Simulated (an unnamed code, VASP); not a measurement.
## One calculation of ZrS2, two programs

The input INCAR:

```
  ALGO = Normal
  EDIFF = 1E-6
  ENCUT = 500
  GGA = PE
  GGA_COMPAT = False
  ISIF = 2
  ISMEAR = -1
  LASPH = True
  LCHARG = False
  LREAL = False
  LWAVE = False
  NBANDS = 19
  NELM = 120
  PREC = Accurate
  SIGMA = 0.02
```

Contents of KPOINTS:

```
k-points
0
Gamma
  12 12 4
```

POSCAR

```
ZrS2
1.0
    3.6743990828      0.0481346280      0.0000000000
   -1.7955137307      3.1580556354      0.0000000000
    0.0000000000      0.0000000000      5.8568562426
Zr S
1 2
Direct
    0.0000000000      0.0000000000      0.0000000000
    0.3364425969      0.6665332277      0.2462863175
    0.6635574031      0.3334667723      0.7537136825
```

Input for the unnamed code:

```yaml
crystal:
  lattice:
    - [3.6743990828, 0.048134628, 0.0]
    - [-1.7955137307, 3.1580556354, 0.0]
    - [0.0, 0.0, 5.8568562426]
  atoms:
    - { symbol: Zr, position: [0.0, 0.0, 0.0] }
    - { symbol: S, position: [0.3364425969, 0.6665332277, 0.2462863175] }
    - { symbol: S, position: [0.6635574031, 0.3334667723, 0.7537136825] }
kpoints:
  mp_grid: { grid: [12, 12, 4] }
  band_path:
    path:
      - [0.0, 0.0, 0.0]
      - [0.5, 0.0, 0.0]
      - [0.3333333333, 0.3333333333, 0.0]
      - [0.0, 0.0, 0.5]
      - [0.5, 0.0, 0.5]
      - [0.3333333333, 0.3333333333, 0.5]
      - [-0.072917, 0.088542, 0.0]
    npoints: 1
hamiltonian:
  xc: pbe
scf:
  occupations: { method: fermi_dirac, width: 0.02 }
  n_extra_bands: 4
output:
  forces: true
  stress: true
  eigenvalues: true
  write_density: true
  write_potential: true
  elf: true
  volumetric_format: npy
```

Change from the starting cell: shear_xy strain +2.6%.

Alike in both runs: task single point; functional PBE; k mesh 12 × 12 × 4; occupations fermi-dirac, width 0.02 eV; no spin polarisation.

|  | VASP | unnamed code |
| --- | --- | --- |
| version | VASP 6.6.1 | unnamed code |
| potentials or method | VASP PAW PBE potentials, release 64 (Zr_sv, S) | plane waves, PAW |
| plane-wave cutoff (eV) | 500 | 420 |
| valence electrons in the cell | 24 | 24 |

|  | VASP | unnamed code | unnamed code less VASP |
| --- | --- | --- | --- |
| gap on the k mesh at the Fermi level (eV) | 0.83 | 0.83 | -0.003 |
| pressure (GPa) | 1.3 | 1.3 | +0.03 |
| traceless stress, the component that is largest in VASP (GPa) | -1.36 | -1.36 | 0.000 |
| rms of the force components (eV/Å) | 0.021 | 0.017 | -0.0034 |

Atom by atom the forces differ by 0.003 eV/Å (rms over components).

Time and hardware:

|  | unnamed code | VASP |
| --- | --- | --- |
| wall time | 44 s | not given |
| run on | 4 threads | 1 core |
| processor | not recorded | virtual AMD Turin |
| launch command | `dft run input.yaml --threads 4 --pin off --max-ram 3686MiB --backend cpu --events-out ev --progress --plain --runs-dir out` | `mpirun -np 1 vasp_std > vasp.out` |

Each run was timed once on a host shared with other jobs, which can slow it. A time includes anything else that the run computed. The unnamed code was a development build.
